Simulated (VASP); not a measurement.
# Na in VASP: a series of runs

Na is run at these levels: PBE; tasks: single point.

Program: VASP 6.6.1. These are calculated values, not measurements. Logs are shortened: lines on timing, memory, paths and dates and some standing lists are left out, and cuts for length are marked.

## Step 1: The cell of the first run

The structure is tetragonal, space group I4/mmm (No. 139). Conventional cell: a = 4.150 Å, b = 4.150 Å, c = 4.235 Å, α = 90.00°, β = 90.00°, γ = 90.00°. Na (site symmetry 4/mmm) has 14 Na at 3.62 to 4.24 Å within 4.8 Å.

## Step 2: Single point, PBE (equal xx and yy strain of -2 %)

Input file INCAR:

```
ALGO = Normal
EDIFF = 1E-6
ENCUT = 520
GGA = PE
ISIF = 2
ISMEAR = -1
LASPH = T
LCHARG = F
LREAL = F
LWAVE = F
NBANDS = 10
NELM = 80
PREC = Accurate
SIGMA = 0.05
```

Input file KPOINTS:

```
k-points
0
Gamma
  12 12 12
```

Input file POSCAR:

```
Na
1.0
   -2.0751500000      2.0751500000      2.1175000000
    2.0751500000     -2.0751500000      2.1175000000
    2.0751500000      2.0751500000     -2.1175000000
Na
1
Direct
    0.0000000000      0.0000000000      0.0000000000
```

Potentials or basis: VASP PAW PBE potentials, release 64 (Na_pv).

Command:

```sh
$ cat potpaw_PBE.64/Na_pv/POTCAR > POTCAR
$ mpirun -np 1 vasp_std > vasp.out
```

OUTCAR:

```text
EDIFF = 1E-6
   ENCUT = 520
   GGA = PE
   ISIF = 2
   ISMEAR = -1
   LASPH = T
   LREAL = F
   NELM = 80
   PREC = Accurate

 ion  position               nearest neighbor table
   1  0.000  0.000  0.000-

  LATTYP: Found a body centered tetragonal cell.
 ALAT       =     4.1503000000
 C/A-ratio  =     1.0204081633

  Lattice vectors:

 A1 = (  -2.0751500000,   2.0751500000,   2.1175000000)
 A2 = (   2.0751500000,  -2.0751500000,   2.1175000000)
 A3 = (   2.0751500000,   2.0751500000,  -2.1175000000)

Analysis of symmetry for initial positions (statically):
=====================================================================
 Subroutine PRICEL returns:
 Original cell was already a primitive cell.

 Routine SETGRP: Setting up the symmetry group for a
 body centered tetragonal supercell.

 Subroutine GETGRP returns: Found 16 space group operations
 (whereof 16 operations were pure point group operations)
 out of a pool of 16 trial point group operations.

The static configuration has the point symmetry D_4h.

Analysis of symmetry for dynamics (positions and initial velocities):
=====================================================================
 Subroutine PRICEL returns:
 Original cell was already a primitive cell.

 Routine SETGRP: Setting up the symmetry group for a
 body centered tetragonal supercell.

 Subroutine GETGRP returns: Found 16 space group operations
 (whereof 16 operations were pure point group operations)
 out of a pool of 16 trial point group operations.

The dynamic configuration has the point symmetry D_4h.

 Subroutine INISYM returns: Found 16 space group operations
 (whereof 16 operations are pure point group operations),
 and found     1 'primitive' translations

----------------------------------------------------------------------------------------

                                     Primitive cell

  volume of cell :      36.4739

  direct lattice vectors                    reciprocal lattice vectors
    -2.075150000  2.075150000  2.117500000     0.000000000  0.240946438  0.236127509
     2.075150000 -2.075150000  2.117500000     0.240946438  0.000000000  0.236127509
     2.075150000  2.075150000 -2.117500000     0.240946438  0.240946438  0.000000000

  length of vectors
     3.618881221  3.618881221  3.618881221     0.337359432  0.337359432  0.340749720

  position of ions in fractional coordinates (direct lattice)
     0.000000000  0.000000000  0.000000000

  ion indices of the primitive-cell ions
   primitive index   ion index
                 1           1

----------------------------------------------------------------------------------------

 KPOINTS: k-points

Automatic generation of k-mesh.
 Grid dimensions read from file:
 generate k-points for:   12   12   12

 Generating k-lattice:

  Cartesian coordinates                     Fractional coordinates (reciprocal lattice)
     0.000000000  0.020078870  0.019677292     0.083333333  0.000000000  0.000000000
     0.020078870  0.000000000  0.019677292     0.000000000  0.083333333  0.000000000
     0.020078870  0.020078870  0.000000000     0.000000000  0.000000000  0.083333333

  Length of vectors
     0.028113286  0.028113286  0.028395810

  Shift w.r.t. Gamma in fractional coordinates (k-lattice)
     0.000000000  0.000000000  0.000000000

 Subroutine IBZKPT returns following result:
 ===========================================

 Found    163 irreducible k-points:

 Following reciprocal coordinates:
            Coordinates               Weight
  0.000000  0.000000  0.000000      1.000000
  0.083333  0.000000  0.000000      8.000000
  0.166667 -0.000000  0.000000      8.000000
  0.250000 -0.000000  0.000000      8.000000
  0.333333 -0.000000  0.000000      8.000000
  0.416667 -0.000000  0.000000      8.000000
[... 16 lines left out ...]
  0.500000  0.166667  0.000000     16.000000
 -0.416667  0.166667 -0.000000     16.000000
 [... further k-points ...]
   k-points           NKPTS =    163   k-points in BZ     NKDIM =    163   number of bands    NBANDS=     10
   number of dos      NEDOS =    301   number of ions     NIONS =      1
   total plane-waves  NPLWV =  21952
   dimension x,y,z NGX =    28 NGY =   28 NGZ =   28
   dimension x,y,z NGXF=    56 NGYF=   56 NGZF=   56
   ions per type =               1
   NGX,Y,Z   is equivalent  to a cutoff of  12.86, 12.86, 12.86 a.u.
   NGXF,Y,Z  is equivalent  to a cutoff of  25.73, 25.73, 25.73 a.u.
 SYSTEM =  unknown system
   PREC   = accura    normal or accurate (medium, high low for compatibility)
   ISTART =      0    job   : 0-new  1-cont  2-samecut
   ICHARG =      2    charge: 1-file 2-atom 10-const
   ISPIN  =      1    spin polarized calculation?
   LNONCOLLINEAR =      F non collinear calculations
   LSORBIT =      F    spin-orbit coupling
   LASPH  =      T    aspherical Exc in radial PAW
   ENCUT  =  520.0 eV  38.22 Ry    6.18 a.u.   6.73  6.73  6.73*2*pi/ulx,y,z
   NELM   =     80;   NELMIN=  2; NELMDL= -5     # of ELM steps
   EDIFF  = 0.1E-05   stopping-criterion for ELM
   LREAL  =      F    real-space projection
   EDIFFG = 0.1E-04   stopping-criterion for IOM
   NSW    =      0    number of steps for IOM
   IBRION =     -1    ionic relax: 0-MD 1-quasi-New 2-CG
   NFREE  =      0    steps in history (QN), initial steepest desc. (CG)
   ISIF   =      2    stress and relaxation
   ISYM   =      2    0-nonsym 1-usesym 2-fastsym
   POTIM  = 0.5000    time-step for ionic-motion
   TEBEG  =    0.0;   TEEND  =   0.0 temperature during run
   PSTRESS=    0.0 pullay stress
   NELECT =       7.0000    total number of electrons
   NUPDOWN=      -1.0000    fix difference up-down
   EMIN   =  10.00;   EMAX   =-10.00  energy-range for DOS
   EFERMI =   0.00;   METHOD = LEGACY
   ISMEAR =    -1;   SIGMA  =   0.05  broadening in eV -4-tet -1-fermi 0-gaus
   EFERMI_NEDOS =   21; number of points for ismear=-14 and -15
   IALGO  =     38    algorithm
   IMIX   =      4    mixing-type and parameters
     AMIX     =   0.40;   BMIX     =  1.00
     AMIX_MAG =   1.60;   BMIX_MAG =  1.00
  volume/ion in A,a.u.               =      36.47       246.14
  Fermi-wavevector in a.u.,A,eV,Ry     =   0.944307  1.784482 12.132538  0.891716
  Thomas-Fermi vector in A             =   2.072099
   LORBIT       =      0    0 simple, 1 ext, 2 COOP (PROOUT), +10 PAW based schemes
   GGA     = PE    functional components
   LHFCALC =     F    Hartree Fock is set to
   AEXX    =    0.0000 exact exchange contribution
   IVDW    =     0    specifies the selected vdW correction
   LEPSILON=     F    determine dielectric tensor
   LRPA    =     F    only Hartree local field effects (RPA)
 non-spin polarized calculation
  energy-cutoff  :      520.00
  volume of cell :       36.47
 maximum number of plane-waves:       996
   NGX = 13   NGY = 13   NGZ = 13

 number of electron       6.9999998 magnetization

 Free energy of the ion-electron system (eV)
  ---------------------------------------------------
  ext. energy  EPLUGINS =         0.00000000
  ---------------------------------------------------
  free energy    TOTEN  =        -1.31110021 eV

  energy without entropy =       -1.30592956  energy(sigma->0) =       -1.30851489

 E-fermi :   0.3442     XC(G=0):  -6.5447

 val. band max:        0.3441264531   @ k =  -0.3333   0.4167   0.1667
 cond. band min:       0.3776327109   @ k =   0.3333   0.1667   0.0000
 fundamental gap:      0.0335062577
 Fermi energy:         0.3441624462

 k-point     1 :       0.0000    0.0000    0.0000
  band No.  band energies     occupation
      1     -24.5131      2.00000
      2     -24.5131      2.00000
      3     -24.5129      2.00000
      4      -2.9364      2.00000
      5      12.1151      0.00000
      6      12.1151      0.00000
      7      12.4221      0.00000
      8      13.0754      0.00000
      9      13.3773      0.00000
     10      13.6622      0.00000

 k-point     2 :       0.0833    0.0000    0.0000
  band No.  band energies     occupation
      1     -24.5156      2.00000
      2     -24.5139      2.00000
      3     -24.5130      2.00000
      4      -2.8134      2.00000
      5      10.6200      0.00000
      6      11.4978      0.00000
      7      11.8866      0.00000
      8      12.3779      0.00000
      9      12.6429      0.00000
     10      14.0389      0.00000

 k-point     3 :       0.1667   -0.0000    0.0000
  band No.  band energies     occupation
      1     -24.5225      2.00000
      2     -24.5162      2.00000
      3     -24.5129      2.00000
      4      -2.4462      2.00000
      5       8.4405      0.00000
      6      10.5592      0.00000
      7      11.1536      0.00000
      8      11.4797      0.00000
      9      12.2765      0.00000
     10      14.2238      0.00000

 k-point     4 :       0.2500   -0.0000    0.0000
  band No.  band energies     occupation
      1     -24.5320      2.00000
      2     -24.5193      2.00000
      3     -24.5129      2.00000
      4      -1.8401      2.00000
      5       6.3919      0.00000
      6       9.7731      0.00000
      7      10.5395      0.00000
      8      10.7537      0.00000
      9      11.7827      0.00000
     10      14.6358      0.00000
[... 222 lines left out ...]
 k-point    22 :       0.4167    0.1667    0.0000
  band No.  band energies     occupation
      1     -24.5474      2.00000
      2     -24.5288      2.00000
      3     -24.5158      2.00000
      4       1.4419      0.00000
      5       1.9371      0.00000
      6       5.9348      0.00000
      7       8.8229      0.00000
      8      11.4269      0.00000
      9      14.0015      0.00000
     10      14.7778      0.00000

 k-point    23 :       0.5000    0.1667    0.0000
  band No.  band energies     occupation
      1     -24.5460      2.00000
      2     -24.5275      2.00000
      3     -24.5159      2.00000
      4       0.4236      0.33914
      5       3.1457      0.00000
      6       6.0718      0.00000
      7       8.9015      0.00000
      8      11.5315      0.00000
      9      13.6181      0.00000
     10      14.5592      0.00000

 k-point    24 :      -0.4167    0.1667   -0.0000
  band No.  band energies     occupation
      1     -24.5417      2.00000
      2     -24.5240      2.00000
      3     -24.5158      2.00000
      4      -0.6254      2.00000
      5       4.7695      0.00000
      6       6.4536      0.00000
      7       9.1931      0.00000
      8      11.7628      0.00000
      9      12.9976      0.00000
     10      14.7218      0.00000

 [... further k-points ...]

------------------------ aborting loop because EDIFF is reached ----------------------------------------

  FORCE on cell =-STRESS in cart. coord.  units (eV):
  Direction    XX          YY          ZZ          XY          YZ          ZX
  --------------------------------------------------------------------------------------
  -------------------------------------------------------------------------------------
  Total        0.0161897      0.0161897      0.0273411      0.0000000      0.0000000      0.0000000
  in kB        0.7111584      0.7111584      1.2010020      0.0000000      0.0000000      0.0000000
  external PRESSURE =       0.8744396 kB  Pullay stress =       0.0000000 kB

 VOLUME and BASIS-vectors are now :
 -----------------------------------------------------------------------------
  energy-cutoff  :      520.00
  volume of cell :       36.47
      direct lattice vectors                 reciprocal lattice vectors
    -2.075150000  2.075150000  2.117500000     0.000000000  0.240946438  0.236127509
     2.075150000 -2.075150000  2.117500000     0.240946438  0.000000000  0.236127509
     2.075150000  2.075150000 -2.117500000     0.240946438  0.240946438  0.000000000

 POSITION                                       TOTAL-FORCE (eV/Angst)
 -----------------------------------------------------------------------------------
      0.00000      0.00000      0.00000         0.000000      0.000000      0.000000
 -----------------------------------------------------------------------------------
    total drift:                               -0.000000     -0.000000     -0.000000

  FREE ENERGIE OF THE ION-ELECTRON SYSTEM (eV)
  ---------------------------------------------------
  free  energy   TOTEN  =        -1.3111002090 eV

  energy  without entropy=       -1.3059295634  energy(sigma->0) =       -1.30851489
```

It took 25 s on 1 thread of Intel Xeon Platinum 8488C (Sapphire Rapids), shared host; peak memory 0.18 GiB.

Results:

```yaml
Free_energy: -1.3111 eV
Pressure: 0.1 GPa
Band_gap_on_the_k_mesh: zero (an odd number of electrons rules out a gap without spin polarisation)
```

Caveat: the cell differs from its parent crystal (equal xx and yy strain of -2 %).

(Continued in part 2 of 2.)

The gap in the log of VASP goes by the Fermi energy; the results here count the filled bands.